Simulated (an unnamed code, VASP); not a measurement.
Ge16H in VASP and in the unnamed code

```xyz
17
Lattice="0.0000 5.6600 5.6600 5.6600 0.0000 5.6600 5.6600 5.6600 0.0000" Properties=species:S:1:pos:R:3 pbc="T T T"
Ge    0.0902   -0.0679    0.0617
Ge    1.3547    1.4702    1.5150
Ge    2.8985    2.7332    0.0665
Ge    4.2963    4.1929    1.4636
Ge    2.7917    0.0368    2.9436
Ge    4.3239    1.3459    4.3139
Ge    5.7130    2.7784    2.8787
Ge    7.1489    4.1617    4.3164
Ge   -0.2011    3.0240    2.6276
Ge    1.3532    4.1404    4.1812
Ge    2.8945    5.5910    2.9188
Ge    4.3469    7.1295    4.1830
Ge    2.7916    2.7181    5.6185
Ge    3.8496    4.6419    6.6778
Ge    5.7759    5.6954    5.6197
Ge    7.1476    7.0042    7.1505
H     2.8964    5.5945    5.7210
```

Alike in both runs: functional PBE; k mesh 2 × 2 × 2; occupations fermi-dirac, width 0.15 eV; no spin polarisation.

The unnamed code relaxed the structure, and its values are those at the end. VASP's run is a single point on that final structure, the one shown.

|  | VASP | unnamed code |
| --- | --- | --- |
| version | VASP 6.6.1 | unnamed code |
| potentials or method | VASP PAW PBE potentials, release 64 (Ge_d, H) | scalar-relativistic, plane waves, PAW |
| plane-wave cutoff (eV) | 520 | 420 |
| valence electrons in the cell | 225 | 225 |

The unnamed code gave:

- rms of the force components (eV/Å): 0.023

Task: Which values does VASP return?

Result: rms of the force components (eV/Å): 0.025.

The functional is the same, so the differences come from potentials, cutoffs and numerics.

The k mesh is coarse, so the values compare programs but aren't converged.

How long it took:

|  | VASP | unnamed code |
| --- | --- | --- |
| wall time | not given | 80 s |
| run on | 1 core | 2 threads |
| processor | Intel Xeon Platinum 8488C (Sapphire Rapids) | Arm Neoverse V2 |
| launch command | `mpirun -np 1 vasp_std > vasp.out` | `dft run input.yaml --threads 2 --pin off --max-ram 5120MiB --backend cpu --events-out ev --progress --plain --runs-dir out` |

Each time is that of a single run on a host shared with other jobs, which can slow it. The unnamed code's time covers its whole relaxation, of 10 steps. The unnamed code was a development build. These times show the scale of the cost.
